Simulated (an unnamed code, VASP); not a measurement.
# Ta2N in VASP and in the unnamed code

```
Ta N
1.0
     3.15382    0.00000    0.00000
    -1.57691    2.73129    0.00000
     0.00000    0.00000    4.93393
Ta N
2 1
Cartesian
  0.0000 1.8209 1.2567
  1.5769 0.9104 3.6772
  0.0000 0.0000 0.0000
```

Alike in both runs: task single point; functional PBEsol; k mesh 10 × 10 × 6; occupations gaussian, width 0.1 eV; no spin polarisation; Hubbard terms Ta d U = 2.0 eV.

```csv
,VASP,unnamed code
version,VASP 6.6.1,unnamed code
potentials or method,"VASP PAW PBE potentials, release 64 (Ta_sv_GW, N)",unnamed-code PAW polarizable
plane-wave cutoff (eV),700,420
valence electrons in the cell,31,31
```

```csv
,VASP,unnamed code,unnamed code less VASP
gap on the k mesh at the Fermi level (eV),none,none,-
pressure (GPa),-13.6,-21.7,-8.02
"traceless stress, the component that is largest in VASP (GPa)",1.53,0.31,-1.218
rms of the force components (eV/Å),0.100,0.244,+0.1439
```

VASP's potentials were made for PBE, not for PBEsol. The programs project onto different local orbitals, so the same U acts differently, and such runs can settle in different states. Atom by atom the forces differ by 0.144 eV/Å (rms over components). A gap of «none» marks a metal or a gap that the smearing closes.

Spin-orbit coupling is off throughout.

Run times:

|  | VASP | unnamed code |
| --- | --- | --- |
| wall time | not given | 1.4 s |
| run on | 1 core | 2 threads |
| processor | AMD EPYC 7R13 (Zen 3) | Intel Xeon 6975P-C (Granite Rapids) |
| launch command | `mpirun -np 1 vasp_std > vasp.out` | `dft run input.yaml --threads 2 --pin off --max-ram 5120MiB --backend cpu --events-out ev --progress --plain --runs-dir out` |

Each time is that of a single run on a host shared with other jobs, which can slow it. A time includes anything else that the run computed. The unnamed code was a development build.
